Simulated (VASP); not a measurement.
Wanted: the native input for a VASP 6.6.1 run.

* Task: single point
* Functional: PBE
* Dispersion: D3(BJ)
* Potentials or basis: VASP PAW PBE potentials, release 64 (Si, Ge_d)
* Cutoff: 410 eV
* k mesh: 9 × 9 × 1
* Occupations: gaussian, width 0.1 eV
* Spin: no spin polarisation
* Dipole correction: yes
* Further INCAR settings: ALGO = Normal; EDIFF = 1e-06; NBANDS = 26; NELMDL = -8

The structure of SiGe lies in POSCAR:

```
SiGe
1.0
    3.9206517267      0.0000000000      0.0000000000
   -1.9603258633      3.3953839947      0.0000000000
    0.0000000000      0.0000000000     18.6760188438
Si Ge
2 2
Direct
    0.3333333333      0.6666666667      0.2724354406
    0.3333333333      1.1666666667      0.5073896596
    0.6666666667      0.3333333333      0.2409507100
    0.6666666667      0.8333333333      0.4759049290
```

This cell differs from its parent crystal: layers slid over each other.

The input as run:

INCAR

```
SYSTEM = SiGe
PREC = Accurate
ENCUT = 410
EDIFF = 1E-6
ISMEAR = 0
SIGMA = 0.1
LREAL = .False.
LASPH = .True.
NELM = 120
ALGO = Normal
ISIF = 2
LWAVE = .False.
LCHARG = .False.
LDIPOL = .True.
IDIPOL = 3
DIPOL = 0.5 0.5 0.374
GGA = PE
IVDW = 12
NBANDS = 26
GGA_COMPAT = .False.
NELMDL = -8
```

KPOINTS

```
regular mesh
0
Gamma
  9 9 1
  0 0 0
```

Potentials or basis: VASP PAW PBE potentials, release 64 (Si, Ge_d).

Command:

```bash
$ cat potpaw_PBE.64/Si/POTCAR potpaw_PBE.64/Ge_d/POTCAR > POTCAR
$ mpirun -np 1 vasp_std > vasp.out
```

Results of the run:

```yaml
Largest_force: 0.209 eV/Å
Band_gap_on_the_k_mesh: 0.20 eV
Dispersion_energy_per_atom: -0.225 eV
```

Caveat: the cell differs from its parent crystal (layers slid over each other).

Wall time 89 s on 1 thread of Intel(R) Xeon(R) 6975P-C (Granite Rapids), on a shared host, peak memory 0.35 GiB.
